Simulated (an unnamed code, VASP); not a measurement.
# Bi2Te3 in VASP and in the unnamed code

File INCAR:

```
  PREC = Accurate
  ENCUT = 520
  EDIFF = 1E-7
  ISMEAR = -1
  SIGMA = 0.08
  LREAL = False
  LASPH = True
  NELM = 80
  ALGO = Normal
  ISIF = 2
  LWAVE = False
  LCHARG = True
  LVHAR = True
  NBANDS = 32
  KPAR = 4
```

Contents of KPOINTS:

```
regular mesh
0
Gamma
  8 8 8
```

The input POSCAR:

```
Bi2Te3
1.0
    2.2646099979      1.3358546497      9.9640879002
   -2.1523925099      1.3137696371      9.9420028877
    0.0369825621     -2.5004242369      9.9339192121
Bi Te
2 3
Direct
    0.8120000000      0.8120000000      0.8120000000
    0.4020000000      0.4020000000      0.4020000000
    0.6110000000      0.6110000000      0.6110000000
    0.2000000000      0.2000000000      0.2000000000
    0.0000000000      0.0000000000      0.0000000000
```

Input for the unnamed code:

```yaml
crystal:
  lattice:
    - [2.2646099979, 1.3358546497, 9.9640879002]
    - [-2.1523925099, 1.3137696371, 9.9420028877]
    - [0.0369825621, -2.5004242369, 9.9339192121]
  atoms:
    - { symbol: Bi, position: [0.812, 0.812, 0.812] }
    - { symbol: Bi, position: [0.402, 0.402, 0.402] }
    - { symbol: Te, position: [0.611, 0.611, 0.611] }
    - { symbol: Te, position: [0.2, 0.2, 0.2] }
    - { symbol: Te, position: [0.0, 0.0, 0.0] }
kpoints:
  mp_grid: { grid: [8, 8, 8] }
  band_path:
    path:
      - [0.0, 0.0, 0.0]
      - [-0.5, -0.5, -0.5]
      - [0.5, 0.0, 0.0]
      - [0.0, 0.0, 0.0]
      - [0.0, 0.0, 0.5]
      - [0.0, -0.5, 0.0]
      - [0.0, 0.0, 0.0]
      - [0.5, 0.0, 0.5]
      - [-0.5, -0.5, 0.0]
    npoints: 5
scf:
  occupations: { method: fermi_dirac, width: 0.08 }
hamiltonian:
  xc: lda
  pseudopotentials: { kind: all_electron, lapw: { basis_error: 0.001 } }
output:
  forces: true
  stress: true
  eigenvalues: true
```

Change from the starting cell: equal xy, yz and zx shear strains of +1 %.

Alike in both runs: task single point; functional LDA; k mesh 8 × 8 × 8; occupations fermi-dirac, width 0.08 eV; no spin polarisation.

```csv
,VASP,unnamed code
version,VASP 6.6.1,unnamed code
potentials or method,"VASP PAW LDA potentials, release 64 (Bi_d, Te), cutoff 520 eV","all-electron LAPW, scalar-relativistic"
```

|  | VASP | unnamed code | unnamed code less VASP |
| --- | --- | --- | --- |
| pressure (GPa) | -1.8 | -1.9 | -0.06 |
| traceless stress, the component that is largest in VASP (GPa) | -0.74 | -0.74 | +0.003 |
| rms of the force components (eV/Å) | 0.448 | 0.439 | -0.0088 |

LDA's correlation is that of Perdew and Zunger in VASP and of Perdew and Wang (1992) in the unnamed code. Atom by atom the forces differ by 0.011 eV/Å (rms over components). The unnamed code ran all-electron here, and VASP with PAW potentials.

Spin-orbit coupling is off throughout.

Time and hardware:

|  | VASP | unnamed code |
| --- | --- | --- |
| wall time | not given | 255 s |
| run on | 4 cores (one MPI rank each) | 2 threads |
| processor | virtual AMD Turin | Intel Xeon 6975P-C (Granite Rapids) |
| launch command | `mpirun -np 4 vasp_std > vasp.out` | `dft run input.yaml --threads 2 --pin off --max-ram 8192MiB --backend cpu --events-out ev --progress --plain --runs-dir out` |

Each time is that of a single run on a shared host, so it is rough. A run may also have computed things that aren't shown. The unnamed code was a development build.
